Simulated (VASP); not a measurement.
Here is a VASP 6.6.1 calculation.

Contents of INCAR:

```
SYSTEM = Li4NO
  ALGO = Normal
  EDIFF = 1E-6
  ENCUT = 750
  GGA_COMPAT = .False.
  ISIF = 2
  ISMEAR = -1
  LASPH = .True.
  LCHARG = .False.
  LREAL = .False.
  LWAVE = .False.
  NBANDS = 20
  NELM = 120
  PREC = Accurate
  SIGMA = 0.1
```

File KPOINTS:

```
k-points
0
Gamma
  7 7 5
  0 0 0
```

The input POSCAR:

```
Li4NO
1.0
    3.2452375136      0.0000000000      0.0000000000
    0.0000000000      3.2452375136      0.0000000000
    0.0000000000      0.0000000000      4.8357444582
Li N O
4 1 1
Direct
    0.0000000000      0.5000000000      0.2638480000
    0.5000000000      0.0000000000      0.7361520000
    0.0000000000      0.5000000000      0.7361520000
    0.5000000000      0.0000000000      0.2638480000
    0.0000000000      0.0000000000      0.0000000000
    0.5000000000      0.5000000000      0.5000000000
```

Potentials or basis: VASP PAW LDA potentials, release 64 (Li_sv, N, O).

Launch:

```sh
$ cat potpaw_LDA.64/Li_sv/POTCAR potpaw_LDA.64/N/POTCAR potpaw_LDA.64/O/POTCAR > POTCAR
$ mpirun -np 1 vasp_std > vasp.out
```

(1) Predict the band gap on the k mesh.

(2) What does it give for the largest force?

## Answers

(1) zero (an odd number of electrons rules out a gap without spin polarisation).

(2) 0.016 eV/Å.

Caveat: the cell stands under tension.

Run time: the LDA single point behind this (6 atoms in its input) needed 86 s of wall time on one MPI rank of Intel Xeon 8481C. The host was shared with other jobs.
